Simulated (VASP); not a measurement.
Crystal: MgB2.

```xyz
3
Lattice="3.0850 0.0000 0.0000 -1.5425 2.6717 0.0000 0.0000 0.0000 3.5230" Properties=species:S:1:pos:R:3 pbc="T T T"
Mg    0.0000    0.0000    0.0000
B     0.0000    1.7811    1.7615
B     1.5425    0.8906    1.7615
```

| Item | Value |
| --- | --- |
| Program | VASP 6.6.1 |
| Task | relaxation of cell and atoms |
| Functional | LDA |
| Potentials or basis | VASP PAW LDA potentials, release 64 (Mg, B) |
| Cutoff | 600 eV |
| k mesh | 12 × 12 × 10 |
| Occupations | fermi-dirac, width 0.1 eV |
| Spin | no spin polarisation |

At the start: pressure -8.2 GPa; volume 9.68 Å³/atom.

How do energy, volume and symmetry change on relaxing?

Over 5 steps the energy falls by 13.8 meV/atom and the volume is 9.15 Å³/atom (-5.4 %); space group P6/mmm (No. 191, to 0.1 Å) before and after.

The path:
```
step  energy change (eV)  largest force (eV/Å)  pressure (GPa)  volume (Å³)
   1              0.0000                0.0000           -8.17        29.04
   2             -0.0337                0.0000            3.35        27.01
   3             -0.0397                0.0000           -0.12        27.55
   4             -0.0412                0.0000           -0.01        27.48
   5             -0.0413                0.0000            0.03        27.46
```

Final structure:
```
Mg B
1.0
     3.03417    0.00000    0.00000
    -1.51708    2.62767    0.00000
     0.00000    0.00000    3.44391
Mg B
1 2
Direct
  0.00000 0.00000 0.00000
  0.33333 0.66667 0.50000
  0.66667 0.33333 0.50000
```

Time and hardware: the LDA cell relaxation behind this (3 atoms in its input) took 85 s of wall time on one MPI rank of Intel Xeon 8481C. Command: `mpirun -np 1 vasp_std > vasp.out`. The host was shared with other jobs.
